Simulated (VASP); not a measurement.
# Al3Cu2 (Fmmm) in VASP: single point with PBE

Aim: the single point of Al3Cu2 with PBE.

Program: VASP 6.6.1. These are calculated values, not measurements. Logs are shortened: lines on timing, memory, paths and dates and some standing lists are left out, and cuts for length are marked.

### 1 The cell of the first run

Symmetry: Fmmm, No. 69, orthorhombic system. Conventional cell: a = 3.071 Å, b = 4.343 Å, c = 21.716 Å, α = 90.00°, β = 90.00°, γ = 90.00°. Within 3.5 Å of Al (site symmetry mm2) lie 10 Al at 2.66 to 3.07 Å and 4 Cu at 2.66 to 3.07 Å. Al (site symmetry mmm) has 14 Al at 2.66 to 3.07 Å within 3.5 Å. Within 3.5 Å of Cu (site symmetry mm2) lie 10 Cu at 2.66 to 3.07 Å and 4 Al at 2.66 to 3.07 Å.

### 2 Single point, PBE

The input, INCAR:

```
SYSTEM = Al3Cu2
PREC = Accurate ; ENCUT = 520
EDIFF = 1E-6 ; ISMEAR = 0
SIGMA = 0.1 ; LREAL = .False.
LASPH = .True. ; NELM = 80
ALGO = Fast ; ISIF = 2
LWAVE = .False. ; LCHARG = .False.
GGA = PE ; NBANDS = 24
```

The input, KPOINTS:

```
regular mesh
0
Gamma
  8 8 8
  0 0 0
```

The input, POSCAR:

```
Al3Cu2
1.0
    0.0000000000      2.1715852700     10.8579263600
    1.5355426700      0.0000000000     10.8579263600
    1.5355426700      2.1715852700      0.0000000000
Al Cu
3 2
Direct
    0.1000000000      0.1000000000      0.9000000000
    0.9000000000      0.9000000000      0.1000000000
    0.5000000000      0.5000000000      0.5000000000
    0.7000000000      0.7000000000      0.3000000000
    0.3000000000      0.3000000000      0.7000000000
```

Potentials or basis: VASP PAW PBE potentials, release 64 (Al, Cu).

Launch:

```bash
$ cat potpaw_PBE.64/Al/POTCAR potpaw_PBE.64/Cu/POTCAR > POTCAR
$ mpirun -np 1 vasp_std > vasp.out
```

OUTCAR:

```text
SYSTEM = Al3Cu2
   PREC = Accurate
   ENCUT = 520
   EDIFF = 1E-6
   ISMEAR = 0
   LREAL = .False.
   LASPH = .True.
   NELM = 80
   ISIF = 2
   GGA = PE

 ion  position               nearest neighbor table
   1  0.100  0.100  0.900-   4 2.66   4 2.66   3 2.66   3 2.66   3 3.07   4 3.07   4 3.07   3 3.07

   2  0.900  0.900  0.100-   3 2.66   3 2.66   5 2.66   5 2.66   5 3.07   3 3.07   3 3.07   5 3.07

   3  0.500  0.500  0.500-   1 2.66   1 2.66   2 2.66   2 2.66   2 3.07   1 3.07   1 3.07   2 3.07

   4  0.700  0.700  0.300-   5 2.66   5 2.66   1 2.66   1 2.66   1 3.07   1 3.07
   5  0.300  0.300  0.700-   4 2.66   4 2.66   2 2.66   2 2.66   2 3.07   2 3.07

  LATTYP: Found a face centered orthorhombic cell.
 ALAT       =     3.0710853400
 B/A-ratio  =     1.4142135627
 C/A-ratio  =     7.0710678200

  Lattice vectors:

 A1 = (   0.0000000000,   2.1715852700,  10.8579263600)
 A2 = (   1.5355426700,   0.0000000000,  10.8579263600)
 A3 = (   1.5355426700,   2.1715852700,   0.0000000000)

Analysis of symmetry for initial positions (statically):
=====================================================================
 Subroutine PRICEL returns:
 Original cell was already a primitive cell.

 Routine SETGRP: Setting up the symmetry group for a
 face centered orthorhombic supercell.

 Subroutine GETGRP returns: Found  8 space group operations
 (whereof  8 operations were pure point group operations)
 out of a pool of  8 trial point group operations.

The static configuration has the point symmetry D_2h.

Analysis of symmetry for dynamics (positions and initial velocities):
=====================================================================
 Subroutine PRICEL returns:
 Original cell was already a primitive cell.

 Routine SETGRP: Setting up the symmetry group for a
 face centered orthorhombic supercell.

 Subroutine GETGRP returns: Found  8 space group operations
 (whereof  8 operations were pure point group operations)
 out of a pool of  8 trial point group operations.

The dynamic configuration has the point symmetry D_2h.

 Subroutine INISYM returns: Found  8 space group operations
 (whereof  8 operations are pure point group operations),
 and found     1 'primitive' translations

----------------------------------------------------------------------------------------
[... 93 lines left out ...]
   ISPIN  =      1    spin polarized calculation?
   LNONCOLLINEAR =      F non collinear calculations
   LSORBIT =      F    spin-orbit coupling
   LASPH  =      T    aspherical Exc in radial PAW
   ENCUT  =  520.0 eV  38.22 Ry    6.18 a.u.  20.59 20.39  4.95*2*pi/ulx,y,z
   NELM   =     80;   NELMIN=  2; NELMDL= -5     # of ELM steps
   EDIFF  = 0.1E-05   stopping-criterion for ELM
   LREAL  =      F    real-space projection
   EDIFFG = 0.1E-04   stopping-criterion for IOM
   NSW    =      0    number of steps for IOM
   IBRION =     -1    ionic relax: 0-MD 1-quasi-New 2-CG
   NFREE  =      0    steps in history (QN), initial steepest desc. (CG)
   ISIF   =      2    stress and relaxation
   ISYM   =      2    0-nonsym 1-usesym 2-fastsym
   POTIM  = 0.5000    time-step for ionic-motion
   TEBEG  =    0.0;   TEEND  =   0.0 temperature during run
   PSTRESS=    0.0 pullay stress
   NELECT =      31.0000    total number of electrons
   NUPDOWN=      -1.0000    fix difference up-down
   EMIN   =  10.00;   EMAX   =-10.00  energy-range for DOS
   EFERMI =   0.00;   METHOD = LEGACY
   ISMEAR =     0;   SIGMA  =   0.10  broadening in eV -4-tet -1-fermi 0-gaus
   EFERMI_NEDOS =   21; number of points for ismear=-14 and -15
   IALGO  =     68    algorithm
   IMIX   =      4    mixing-type and parameters
     AMIX     =   0.40;   BMIX     =  1.00
     AMIX_MAG =   1.60;   BMIX_MAG =  1.00
  volume/ion in A,a.u.               =      14.48        97.73
  Fermi-wavevector in a.u.,A,eV,Ry     =   1.233834  2.331609 20.712790  1.522347
  Thomas-Fermi vector in A             =   2.368549
   LORBIT       =      0    0 simple, 1 ext, 2 COOP (PROOUT), +10 PAW based schemes
   GGA     = PE    functional components
   LHFCALC =     F    Hartree Fock is set to
   AEXX    =    0.0000 exact exchange contribution
   IVDW    =     0    specifies the selected vdW correction
   LEPSILON=     F    determine dielectric tensor
   LRPA    =     F    only Hartree local field effects (RPA)
 non-spin polarized calculation
 RMM-DIIS sequential band-by-band and
 Gauss-broadening in eV      SIGMA  =   0.10
  energy-cutoff  :      520.00
  volume of cell :       72.41
 maximum number of plane-waves:      1979
 NGX is ok and might be reduce to    84
   NGX = 41   NGY = 41   NGZ =  9

 number of electron      31.0000008 magnetization

 Free energy of the ion-electron system (eV)
  ---------------------------------------------------
  ext. energy  EPLUGINS =         0.00000000
  ---------------------------------------------------
  free energy    TOTEN  =       -18.20023806 eV

  energy without entropy =      -18.19181596  energy(sigma->0) =      -18.19602701

 E-fermi :   7.9859     XC(G=0): -11.0543

 val. band max:        7.9665666747   @ k =  -0.1250   0.2500   0.3750
 cond. band min:       7.9879377701   @ k =   0.0000   0.3750   0.3750
 fundamental gap:      0.0213710954
 Fermi energy:         7.9859237946

 k-point     1 :       0.0000    0.0000    0.0000
  band No.  band energies     occupation
      1      -3.6635      2.00000
      2      -2.0704      2.00000
      3      -0.5055      2.00000
      4       2.2711      2.00000
      5       2.5271      2.00000
      6       4.3297      2.00000
[... 637 lines left out ...]
     23      15.7547      0.00000
     24      15.9931      0.00000

 [... further k-points ...]
[... 5 lines left out ...]
  --------------------------------------------------------------------------------------
  -------------------------------------------------------------------------------------
  Total        1.2155477      0.1966853     -0.3965184      0.0000000      0.0000000      0.0000000
  in kB       26.8947126      4.3517789     -8.7732040      0.0000000      0.0000000      0.0000000
  external PRESSURE =       7.4910958 kB  Pullay stress =       0.0000000 kB

 VOLUME and BASIS-vectors are now :
 -----------------------------------------------------------------------------
  energy-cutoff  :      520.00
  volume of cell :       72.41
      direct lattice vectors                 reciprocal lattice vectors
     0.000000000  2.171585270 10.857926360    -0.325617783  0.230246542  0.046049308
     1.535542670  0.000000000 10.857926360     0.325617783 -0.230246542  0.046049308
     1.535542670  2.171585270  0.000000000     0.325617783  0.230246542 -0.046049308

 POSITION                                       TOTAL-FORCE (eV/Angst)
 -----------------------------------------------------------------------------------
      1.53554      2.17159      2.17159         0.000000      0.000000      1.282217
      1.53554      2.17159     19.54427         0.000000      0.000000     -1.282217
      1.53554      2.17159     10.85793        -0.000000      0.000000     -0.000000
      1.53554      2.17159     15.20110         0.000000      0.000000      0.053259
      1.53554      2.17159      6.51476         0.000000      0.000000     -0.053259
 -----------------------------------------------------------------------------------
    total drift:                                0.000000      0.000000      0.000000

  FREE ENERGIE OF THE ION-ELECTRON SYSTEM (eV)
  ---------------------------------------------------
  free  energy   TOTEN  =       -18.2002380636 eV

  energy  without entropy=      -18.1918159580  energy(sigma->0) =      -18.19602701
```

stdout:

```text
POSCAR found type information on POSCAR AlCu
 POSCAR found :  2 types and       5 ions
 scaLAPACK will be used
 LDA part: xc-table for (Slater+PW92), standard interpolation
 POSCAR, INCAR and KPOINTS ok, starting setup
 FFT: planning ... GRIDC
 FFT: planning ... GRID_SOFT
 FFT: planning ... GRID
 WAVECAR not read
 entering main loop
```

Wall time 9.8 min (1 thread of Intel Xeon Platinum 8375C at 2.90GHz (Ice Lake), shared host); peak memory 0.44 GiB.

Results:

| Property | Result |
| --- | --- |
| Free energy | -18.2002 eV |
| Pressure | 0.7 GPa |
| Largest force | 1.282 eV/Å |

Forces on the atoms (eV/Å):
```
Al   0.000  0.000  1.282
Al   0.000  0.000 -1.282
Al   0.000  0.000  0.000
Cu   0.000  0.000  0.053
Cu   0.000  0.000 -0.053
```

Caveat: forces of over 1 eV/Å act on the atoms, so gaps and moduli don't describe the material at rest.
